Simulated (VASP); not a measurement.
**Zn: electric field gradients with PBE**

The system is Zn.

```
Zn
1.0
     2.62878    0.00000    0.00000
    -1.31439    2.27659    0.00000
     0.00000    0.00000    4.87984
Zn
2
Direct
  0.33333 0.66667 0.25000
  0.66667 0.33333 0.75000
```

```yaml
Program: VASP 6.6.1
Task: electric field gradients
Functional: PBE
Potentials_or_basis: VASP PAW PBE potentials, release 64 (Zn)
Cutoff: 520 eV
k_mesh: 18 × 18 × 8
Occupations: fermi-dirac, width 0.03 eV
Spin: no spin polarisation
Dipole_correction: no
Further_INCAR_settings: ALGO = Normal; EDIFF = 1e-08; NBANDS = 19
```

* Pressure: 3.3 GPa
* Band gap on the k mesh: zero (bands 12 and 13 overlap by 4.66 eV)
* Largest electric field gradient by atom: Zn +37.9 V/Å²

Levels at points of the mesh, in eV from the Fermi level:
```csv
k point,band 9,band 10,band 11,band 12,band 13,band 14,band 15,band 16
"(0.00, 0.00, 0.00)",-7.55,-7.32,-7.32,-4.00,-3.17,13.84,17.52,17.81
"(0.50, 0.00, 0.00)",-7.13,-7.11,-3.13,-2.35,2.57,3.43,4.18,5.64
"(0.00, 0.00, 0.50)",-7.41,-7.41,-7.41,-7.41,4.56,4.56,19.16,19.16
"(0.50, 0.00, 0.50)",-7.12,-7.12,-2.15,-2.15,0.05,0.05,10.25,10.25
```

Electric field gradients, principal values (V/Å²):
| atom | least | middle | greatest (by size) |
| --- | --- | --- | --- |
| 1 Zn | -18.956 | -18.960 | 37.916 |
| 2 Zn | -18.956 | -18.960 | 37.916 |

It took 82 s on 1 thread of Intel(R) Xeon(R) Platinum 8259CL CPU @ 2.50GHz (Skylake/Cascade Lake), on a shared host, peak memory 0.2 GiB.

Caveat: the cell stands under pressure; without QUAD_EFG the Cq values of the log hold for a quadrupole moment of 1 mb, not for the nuclei.
